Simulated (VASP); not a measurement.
A run of VASP 6.6.1 is set up as follows.

The input POSCAR:

```
HfB2
1.0
    3.1326790800      0.0000000000      0.0000000000
   -1.5663395400      2.7129796700      0.0000000000
    0.0000000000      0.0000000000      3.4792139900
Hf B
1 2
Direct
    0.0000000000      0.0000000000      0.0000000000
    0.3333333300      0.6666666700      0.5000000000
    0.6666666700      0.3333333300      0.5000000000
```

INCAR.step1

```
ALGO = Normal
EDIFF = 1E-5
EDIFFG = -0.005
ENCUT = 550
GGA = PE
GGA_COMPAT = F
IBRION = 2
ISIF = 3
ISMEAR = 0
LASPH = T
LCHARG = F
LREAL = F
LWAVE = T
NELM = 120
NELMIN = 4
NSW = 100
PREC = Accurate
SIGMA = 0.1
```

Contents of INCAR.step2:

```
ALGO = Normal
EDIFF = 1E-7
EDIFFG = -0.002
ENCUT = 550
GGA_COMPAT = F
IBRION = 2
ISIF = 3
ISMEAR = 0
ISTART = 1
LASPH = T
LCHARG = F
LMIXTAU = T
LREAL = F
LWAVE = F
METAGGA = R2SCAN
NELM = 120
NELMIN = 4
NSW = 100
PREC = Accurate
SIGMA = 0.1
```

Contents of KPOINTS:

```
k-points
0
Gamma
  15 15 12
```

Potentials or basis: VASP PAW PBE potentials, release 64 (Hf_pv, B).

Command:

```bash
$ cat potpaw_PBE.64/Hf_pv/POTCAR potpaw_PBE.64/B/POTCAR > POTCAR
$ cp INCAR.step1 INCAR
$ mpirun -np 1 vasp_std > vasp.out
$ cp INCAR.step2 INCAR
$ mpirun -np 1 vasp_std > vasp.out
```

Task: What does it give for the band gap on the k mesh?

Result: Zero (bands 8 and 9 overlap by 1.10 eV).

Final structure:
```xyz
3
Lattice="3.1333 0.0000 0.0000 -1.5666 2.7135 0.0000 0.0000 0.0000 3.4782" Properties=species:S:1:pos:R:3 pbc="T T T"
Hf    0.0000    0.0000    0.0000
B     0.0000    1.8090    1.7391
B     1.5666    0.9045    1.7391
```

Caveat: spin-orbit coupling is left out, which moves the levels of the heavy elements.

Timing: the r2SCAN cell relaxation behind this (3 atoms in its input) took 16 min (wall time) on one MPI rank of virtual AMD Turin. The host was shared with other jobs.
